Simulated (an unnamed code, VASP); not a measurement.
# MoS2: VASP beside the unnamed code

The input INCAR:

```
PREC = Accurate ; ENCUT = 520
EDIFF = 1E-7 ; ISMEAR = 0
SIGMA = 0.05 ; LREAL = False
LASPH = True ; NELM = 100
ALGO = Normal ; ISIF = 2
LWAVE = False ; LCHARG = True
GGA = PE ; IVDW = 12
LELF = True ; LVHAR = True
NBANDS = 64
```

File KPOINTS:

```
Automatic mesh
0
Gamma
  6 6 4
```

The input POSCAR:

```
MoS2
1.0
    6.2994479940      0.0000000001      0.0000000000
   -3.1497239971      5.4554819926      0.0000000000
    0.0000000000      0.0000000000      6.6475426602
Mo S
4 8
Direct
    0.5312466836      0.5156233418     -0.0220916463
    0.5000000000      0.0000000000      0.0000000000
    0.0000000000      0.5000000000      0.0000000000
    0.0000000000      0.0000000000      0.0000000000
    0.1666666667      0.3333333333      0.2356692374
    0.1666666667      0.8333333333      0.2356692374
    0.6666666667      0.3333333333      0.2356692374
    0.6666666667      0.8333333333      0.2356692374
    0.1666666667      0.3333333333      0.7643307626
    0.1666666667      0.8333333333      0.7643307626
    0.6666666667      0.3333333333      0.7643307626
    0.6666666667      0.8333333333      0.7643307626
```

Input for the unnamed code:

```yaml
crystal:
  lattice:
    - [6.299447994, 1.0e-10, 0.0]
    - [-3.1497239971, 5.4554819926, 0.0]
    - [0.0, 0.0, 6.6475426602]
  atoms:
    - { symbol: Mo, position: [0.5312466836, 0.5156233418, -0.0220916463] }
    - { symbol: Mo, position: [0.5, 0.0, 0.0] }
    - { symbol: Mo, position: [0.0, 0.5, 0.0] }
    - { symbol: Mo, position: [0.0, 0.0, 0.0] }
    - { symbol: S, position: [0.1666666667, 0.3333333333, 0.2356692374] }
    - { symbol: S, position: [0.1666666667, 0.8333333333, 0.2356692374] }
    - { symbol: S, position: [0.6666666667, 0.3333333333, 0.2356692374] }
    - { symbol: S, position: [0.6666666667, 0.8333333333, 0.2356692374] }
    - { symbol: S, position: [0.1666666667, 0.3333333333, 0.7643307626] }
    - { symbol: S, position: [0.1666666667, 0.8333333333, 0.7643307626] }
    - { symbol: S, position: [0.6666666667, 0.3333333333, 0.7643307626] }
    - { symbol: S, position: [0.6666666667, 0.8333333333, 0.7643307626] }
basis:
  ecutwfc: 420
kpoints:
  mp_grid: { grid: [6, 6, 4] }
hamiltonian:
  xc: pbe
  dispersion: d3bj
scf:
  occupations: { method: gaussian, width: 0.05 }
output:
  forces: true
  stress: true
  eigenvalues: true
```

Alike in both runs: task single point; functional PBE; dispersion D3(BJ); k mesh 6 × 6 × 4; occupations gaussian, width 0.05 eV; no spin polarisation.

|  | VASP | unnamed code |
| --- | --- | --- |
| version | VASP 6.6.1 | unnamed code |
| potentials or method | VASP PAW PBE potentials, release 64 (Mo_sv, S) | scalar-relativistic, plane waves, PAW |
| plane-wave cutoff (eV) | 520 | 420 |
| valence electrons in the cell | 104 | 104 |

```tsv
	VASP	unnamed code	unnamed code less VASP
gap on the k mesh at the Fermi level (eV)	0.90	0.88	-0.012
least direct gap on the mesh (eV)	1.30	1.30	-0.002
pressure (GPa)	0.9	1.1	+0.13
traceless stress, the component that is largest in VASP (GPa)	-0.80	-0.81	-0.008
rms of the force components (eV/Å)	1.101	1.104	+0.0031
```

Atom by atom the forces differ by 0.007 eV/Å (rms over components).

Cost of the runs:

|  | VASP | unnamed code |
| --- | --- | --- |
| wall time | not given | 15 s |
| run on | 1 core | 1 thread |
| processor | Intel Xeon Platinum 8488C (Sapphire Rapids) | AMD EPYC 9R45 (Zen 5) |
| launch command | `mpirun -np 1 vasp_std > vasp.out` | `dft run input.yaml --threads 1 --pin off --max-ram 2560MiB --backend cpu --events-out ev --progress --plain --runs-dir out` |

Each run was timed once on a host shared with other jobs, which can slow it. A run may also have computed things that aren't shown. The unnamed code was a development build.
